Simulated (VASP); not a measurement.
# BiTe (P-1) in VASP: single point with PBE

Aim: the single point of BiTe with PBE.

All numbers are computed with VASP 6.6.1; they aren't measurements. Logs are shortened: lines on timing, memory, paths and dates and some standing lists are left out, and cuts for length are marked.

## Step 1: The cell of the first run

The typed cell holds 2 atoms: a = 4.302 Å, b = 4.376 Å, c = 4.340 Å, α = 67.55°, β = 68.21°, γ = 67.87°.

## Step 2: Single point, PBE (strain -0.0200 x Voigt [0, 0, 0, 0, 1, 0])

INCAR

```
ALGO     = Normal         # electronic algorithm
EDIFF    = 1E-6           # SCF threshold, eV
ENCUT    = 520            # plane-wave cutoff, eV
GGA      = PE             # functional
ISIF     = 2              # what is computed and relaxed
ISMEAR   = 0              # smearing method
LASPH    = T              # aspherical terms in the spheres
LCHARG   = F              # write CHGCAR
LREAL    = F              # projectors in reciprocal space
LWAVE    = F              # write WAVECAR
NBANDS   = 18             # bands
NELM     = 60             # most SCF steps
PREC     = Accurate       # precision mode
SIGMA    = 0.15           # smearing width, eV
```

KPOINTS

```
k-points
0
Gamma
  12 12 12
```

POSCAR

```
BiTe
1.0
    2.3895348533      1.3987509848      3.2930648768
   -2.4558806924      1.3987509848      3.3415190322
   -0.0331729195     -2.7975019696      3.3172919545
Bi Te
1 1
Direct
    0.5000000000      0.5000000000      0.5000000000
    0.0000000000      0.0000000000      0.0000000000
```

Potentials or basis: VASP PAW PBE potentials, release 64 (Bi_d, Te).

Launch:

```sh
cat potpaw_PBE.64/Bi_d/POTCAR potpaw_PBE.64/Te/POTCAR > POTCAR
mpirun -np 1 vasp_std > vasp.out
```

OUTCAR:

```text
EDIFF = 1E-6
   ENCUT = 520
   GGA = PE
   ISIF = 2
   ISMEAR = 0
   LASPH = T
   LREAL = F
   NELM = 60
   PREC = Accurate

 ion  position               nearest neighbor table
   1  0.500  0.500  0.500-   2 3.23   2 3.23   2 3.25   2 3.25   2 3.28   2 3.28
   2  0.000  0.000  0.000-   1 3.23   1 3.23   1 3.25   1 3.25   1 3.28   1 3.28

  LATTYP: Found a triclinic cell.
 ALAT       =     8.3928206220
 B/A-ratio  =     0.5773358363
 C/A-ratio  =     0.7809052854
 COS(alpha) =     0.0050983801
 COS(beta)  =     0.4356534307
 COS(gamma) =     0.8660254041

  Lattice vectors:

 A1 = (   7.2681233186,  -4.1962529544,  -0.0726812331)
 A2 = (   2.4227077729,  -4.1962529544,  -0.0242270777)
 A3 = (   4.8785884652,   2.7975019696,  -3.3657461099)

Analysis of symmetry for initial positions (statically):
=====================================================================
 Subroutine PRICEL returns:
 Original cell was already a primitive cell.

 Routine SETGRP: Setting up the symmetry group for a
 triclinic supercell.

 Subroutine GETGRP returns: Found  2 space group operations
 (whereof  2 operations were pure point group operations)
 out of a pool of  2 trial point group operations.

The static configuration has the point symmetry S_2 .

Analysis of symmetry for dynamics (positions and initial velocities):
=====================================================================
 Subroutine PRICEL returns:
 Original cell was already a primitive cell.

 Routine SETGRP: Setting up the symmetry group for a
 triclinic supercell.

 Subroutine GETGRP returns: Found  2 space group operations
 (whereof  2 operations were pure point group operations)
 out of a pool of  2 trial point group operations.

The dynamic configuration has the point symmetry S_2 .

 Subroutine INISYM returns: Found  2 space group operations
 (whereof  2 operations are pure point group operations),
 and found     1 'primitive' translations

----------------------------------------------------------------------------------------

                                     Primitive cell

  volume of cell :      67.4424

  direct lattice vectors                    reciprocal lattice vectors
     2.389534853  1.398750985  3.293064877     0.207406224  0.119153923  0.102557631
    -2.455880692  1.398750985  3.341519032    -0.205396352  0.119153923  0.098429605
    -0.033172920 -2.797501970  3.317291954     0.001004936 -0.238307845  0.100493618

  length of vectors
     4.302401355  4.376483033  4.339532650     0.260255772  0.257048061  0.258632183

  position of ions in fractional coordinates (direct lattice)
     0.500000000  0.500000000  0.500000000
     0.000000000  0.000000000  0.000000000

  ion indices of the primitive-cell ions
   primitive index   ion index
                 1           1
                 2           2

----------------------------------------------------------------------------------------

 KPOINTS: k-points

Automatic generation of k-mesh.
 Grid dimensions read from file:
 generate k-points for:   12   12   12

 Generating k-lattice:

  Cartesian coordinates                     Fractional coordinates (reciprocal lattice)
     0.017283852  0.009929494  0.008546469     0.083333333 -0.000000000  0.000000000
    -0.017116363  0.009929494  0.008202467     0.000000000  0.083333333 -0.000000000
     0.000083745 -0.019858987  0.008374468    -0.000000000 -0.000000000  0.083333333

  Length of vectors
     0.021687981  0.021420672  0.021552682

  Shift w.r.t. Gamma in fractional coordinates (k-lattice)
     0.000000000  0.000000000  0.000000000

 Subroutine IBZKPT returns following result:
 ===========================================

 Found    868 irreducible k-points:

 Following reciprocal coordinates:
            Coordinates               Weight
  0.000000  0.000000  0.000000      1.000000
  0.083333  0.000000  0.000000      2.000000
  0.166667  0.000000  0.000000      2.000000
  0.250000  0.000000  0.000000      2.000000
  0.333333  0.000000  0.000000      2.000000
  0.416667  0.000000  0.000000      2.000000
[... 16 lines left out ...]
  0.250000  0.166667  0.000000      2.000000
  0.333333  0.166667  0.000000      2.000000
 [... further k-points ...]
   k-points           NKPTS =    868   k-points in BZ     NKDIM =    868   number of bands    NBANDS=     18
   number of dos      NEDOS =    301   number of ions     NIONS =      2
   total plane-waves  NPLWV =  36864
   dimension x,y,z NGX =    32 NGY =   36 NGZ =   32
   dimension x,y,z NGXF=    64 NGYF=   72 NGZF=   64
   ions per type =               1   1
   NGX,Y,Z   is equivalent  to a cutoff of  12.36, 13.68, 12.26 a.u.
   NGXF,Y,Z  is equivalent  to a cutoff of  24.73, 27.35, 24.52 a.u.
 SYSTEM =  unknown system
   PREC   = accura    normal or accurate (medium, high low for compatibility)
   ISTART =      0    job   : 0-new  1-cont  2-samecut
   ICHARG =      2    charge: 1-file 2-atom 10-const
   ISPIN  =      1    spin polarized calculation?
   LNONCOLLINEAR =      F non collinear calculations
   LSORBIT =      F    spin-orbit coupling
   LASPH  =      T    aspherical Exc in radial PAW
   ENCUT  =  520.0 eV  38.22 Ry    6.18 a.u.   8.00  8.14  8.07*2*pi/ulx,y,z
   NELM   =     60;   NELMIN=  2; NELMDL= -5     # of ELM steps
   EDIFF  = 0.1E-05   stopping-criterion for ELM
   LREAL  =      F    real-space projection
   EDIFFG = 0.1E-04   stopping-criterion for IOM
   NSW    =      0    number of steps for IOM
   IBRION =     -1    ionic relax: 0-MD 1-quasi-New 2-CG
   NFREE  =      0    steps in history (QN), initial steepest desc. (CG)
   ISIF   =      2    stress and relaxation
   ISYM   =      2    0-nonsym 1-usesym 2-fastsym
   POTIM  = 0.5000    time-step for ionic-motion
   TEBEG  =    0.0;   TEEND  =   0.0 temperature during run
   PSTRESS=    0.0 pullay stress
   NELECT =      21.0000    total number of electrons
   NUPDOWN=      -1.0000    fix difference up-down
   EMIN   =  10.00;   EMAX   =-10.00  energy-range for DOS
   EFERMI =   0.00;   METHOD = LEGACY
   ISMEAR =     0;   SIGMA  =   0.15  broadening in eV -4-tet -1-fermi 0-gaus
   EFERMI_NEDOS =   21; number of points for ismear=-14 and -15
   IALGO  =     38    algorithm
   IMIX   =      4    mixing-type and parameters
     AMIX     =   0.40;   BMIX     =  1.00
     AMIX_MAG =   1.60;   BMIX_MAG =  1.00
  volume/ion in A,a.u.               =      33.72       227.56
  Fermi-wavevector in a.u.,A,eV,Ry     =   1.109610  2.096858 16.751954  1.231234
  Thomas-Fermi vector in A             =   2.246151
   LORBIT       =      0    0 simple, 1 ext, 2 COOP (PROOUT), +10 PAW based schemes
   GGA     = PE    functional components
   LHFCALC =     F    Hartree Fock is set to
   AEXX    =    0.0000 exact exchange contribution
   IVDW    =     0    specifies the selected vdW correction
   LEPSILON=     F    determine dielectric tensor
   LRPA    =     F    only Hartree local field effects (RPA)
 non-spin polarized calculation
 Gauss-broadening in eV      SIGMA  =   0.15
  energy-cutoff  :      520.00
  volume of cell :       67.44
 maximum number of plane-waves:      1835
   NGX = 15   NGY = 17   NGZ = 17

 number of electron      21.0000000 magnetization

 Free energy of the ion-electron system (eV)
  ---------------------------------------------------
  ext. energy  EPLUGINS =         0.00000000
  ---------------------------------------------------
  free energy    TOTEN  =        -7.18658469 eV

  energy without entropy =       -7.17194274  energy(sigma->0) =       -7.17926371

 E-fermi :   6.6758     XC(G=0):  -9.4772

 val. band max:        6.6728005949   @ k =  -0.3333   0.2500   0.3333
 cond. band min:       6.6759006479   @ k =   0.3333   0.3333   0.1667
 fundamental gap:      0.0031000530
 Fermi energy:         6.6757929916

 k-point     1 :       0.0000    0.0000    0.0000
  band No.  band energies     occupation
      1     -16.5557      2.00000
      2     -16.5551      2.00000
      3     -16.5453      2.00000
      4     -16.5419      2.00000
      5     -16.5298      2.00000
      6      -6.8117      2.00000
[... 10 lines left out ...]
     17      13.3155      0.00000
     18      13.4795      0.00000

 k-point     2 :       0.0833    0.0000    0.0000
  band No.  band energies     occupation
      1     -16.5555      2.00000
      2     -16.5550      2.00000
      3     -16.5455      2.00000
      4     -16.5415      2.00000
      5     -16.5298      2.00000
      6      -6.7519      2.00000
[... 10 lines left out ...]
     17      13.2539      0.00000
     18      13.7931      0.00000

 k-point     3 :       0.1667    0.0000    0.0000
  band No.  band energies     occupation
      1     -16.5552      2.00000
      2     -16.5548      2.00000
      3     -16.5462      2.00000
      4     -16.5403      2.00000
      5     -16.5295      2.00000
      6      -6.5732      2.00000
[... 10 lines left out ...]
     17      14.0270      0.00000
     18      14.6848      0.00000

 k-point     4 :       0.2500    0.0000    0.0000
  band No.  band energies     occupation
      1     -16.5554      2.00000
      2     -16.5544      2.00000
      3     -16.5469      2.00000
      4     -16.5386      2.00000
      5     -16.5288      2.00000
      6      -6.2790      2.00000
[... 10 lines left out ...]
     17      14.9233      0.00000
     18      15.8371      0.00000

 k-point     5 :       0.3333    0.0000    0.0000
  band No.  band energies     occupation
      1     -16.5560      2.00000
      2     -16.5542      2.00000
      3     -16.5473      2.00000
      4     -16.5373      2.00000
      5     -16.5275      2.00000
      6      -5.8755      2.00000
[... 10 lines left out ...]
     17      15.3843      0.00000
     18      16.3858      0.00000

 k-point     6 :       0.4167    0.0000    0.0000
  band No.  band energies     occupation
      1     -16.5566      2.00000
      2     -16.5543      2.00000
      3     -16.5474      2.00000
      4     -16.5365      2.00000
      5     -16.5262      2.00000
      6      -5.3746      2.00000
[... 10 lines left out ...]
     17      15.2467      0.00000
     18      16.3204      0.00000

 k-point     7 :       0.5000    0.0000    0.0000
  band No.  band energies     occupation
      1     -16.5569      2.00000
      2     -16.5543      2.00000
      3     -16.5474      2.00000
      4     -16.5363      2.00000
      5     -16.5256      2.00000
      6      -4.8863      2.00000
[... 10 lines left out ...]
     17      14.5029      0.00000
     18      17.4622      0.00000

 k-point     8 :      -0.0000    0.0833    0.0000
  band No.  band energies     occupation
      1     -16.5556      2.00000
      2     -16.5551      2.00000
      3     -16.5449      2.00000
      4     -16.5422      2.00000
      5     -16.5296      2.00000
      6      -6.7532      2.00000
[... 10 lines left out ...]
     17      13.2933      0.00000
     18      13.8335      0.00000
[... 229 lines left out ...]
     17      13.5109      0.00000
     18      14.1985      0.00000

 k-point    20 :       0.0000    0.1667    0.0000
  band No.  band energies     occupation
      1     -16.5554      2.00000
      2     -16.5548      2.00000
      3     -16.5441      2.00000
      4     -16.5429      2.00000
      5     -16.5290      2.00000
      6      -6.5785      2.00000
[... 10 lines left out ...]
     17      14.2269      0.00000
     18      14.6107      0.00000

 k-point    21 :       0.0833    0.1667    0.0000
  band No.  band energies     occupation
      1     -16.5557      2.00000
      2     -16.5547      2.00000
      3     -16.5444      2.00000
      4     -16.5419      2.00000
      5     -16.5292      2.00000
      6      -6.5885      2.00000
[... 10 lines left out ...]
     17      13.6448      0.00000
     18      14.0050      0.00000

 k-point    22 :       0.1667    0.1667    0.0000
  band No.  band energies     occupation
      1     -16.5565      2.00000
      2     -16.5540      2.00000
      3     -16.5450      2.00000
      4     -16.5399      2.00000
      5     -16.5294      2.00000
      6      -6.4827      2.00000
[... 10 lines left out ...]
     17      13.4345      0.00000
     18      13.9896      0.00000

 k-point    23 :       0.2500    0.1667    0.0000
  band No.  band energies     occupation
      1     -16.5573      2.00000
      2     -16.5536      2.00000
      3     -16.5458      2.00000
      4     -16.5374      2.00000
      5     -16.5291      2.00000
      6      -6.2645      2.00000
[... 10 lines left out ...]
     17      13.7614      0.00000
     18      14.7178      0.00000

 k-point    24 :       0.3333    0.1667    0.0000
  band No.  band energies     occupation
      1     -16.5580      2.00000
      2     -16.5536      2.00000
      3     -16.5463      2.00000
      4     -16.5356      2.00000
      5     -16.5281      2.00000
      6      -5.9411      2.00000
[... 10 lines left out ...]
     17      14.9121      0.00000
     18      15.8203      0.00000

 [... further k-points ...]

------------------------ aborting loop because EDIFF is reached ----------------------------------------

  FORCE on cell =-STRESS in cart. coord.  units (eV):
  Direction    XX          YY          ZZ          XY          YZ          ZX
  --------------------------------------------------------------------------------------
  -------------------------------------------------------------------------------------
  Total       -0.0310116     -0.0358963     -0.0210003     -0.1718704     -0.0006803      0.2239647
  in kB       -0.7367193     -0.8527620     -0.4988870     -4.0829946     -0.0161625      5.3205575
  external PRESSURE =      -0.6961228 kB  Pullay stress =       0.0000000 kB

 VOLUME and BASIS-vectors are now :
 -----------------------------------------------------------------------------
  energy-cutoff  :      520.00
  volume of cell :       67.44
      direct lattice vectors                 reciprocal lattice vectors
     2.389534853  1.398750985  3.293064877     0.207406224  0.119153923  0.102557631
    -2.455880692  1.398750985  3.341519032    -0.205396352  0.119153923  0.098429605
    -0.033172920 -2.797501970  3.317291954     0.001004936 -0.238307845  0.100493618

 POSITION                                       TOTAL-FORCE (eV/Angst)
 -----------------------------------------------------------------------------------
     -0.04976      0.00000      4.97594         0.000000      0.000000      0.000000
      0.00000      0.00000      0.00000        -0.000000      0.000000      0.000000
 -----------------------------------------------------------------------------------
    total drift:                               -0.000000      0.000000     -0.000000

  FREE ENERGIE OF THE ION-ELECTRON SYSTEM (eV)
  ---------------------------------------------------
  free  energy   TOTEN  =        -7.1865846853 eV

  energy  without entropy=       -7.1719427406  energy(sigma->0) =       -7.17926371
```

Run time: 17 min. Hardware: 1 thread of AMD EPYC (Zen 3), shared host; peak memory 1 GiB.

What came out:

```
Free energy            : -7.1866 eV
Pressure               : -0.1 GPa
Band gap on the k mesh : zero (an odd number of electrons rules out a gap without spin polarisation)
```

Stress tensor (GPa, compression positive):
```
-0.07 -0.41  0.53
-0.41 -0.09  0.00
 0.53  0.00 -0.05
```

Caveat: the cell differs from its parent crystal (strain -0.0200 x Voigt [0, 0, 0, 0, 1, 0]); spin-orbit coupling is left out, which moves the levels of the heavy elements; an odd number of electrons without spin polarisation forces a metal; a magnetic or distorted state may lie lower.
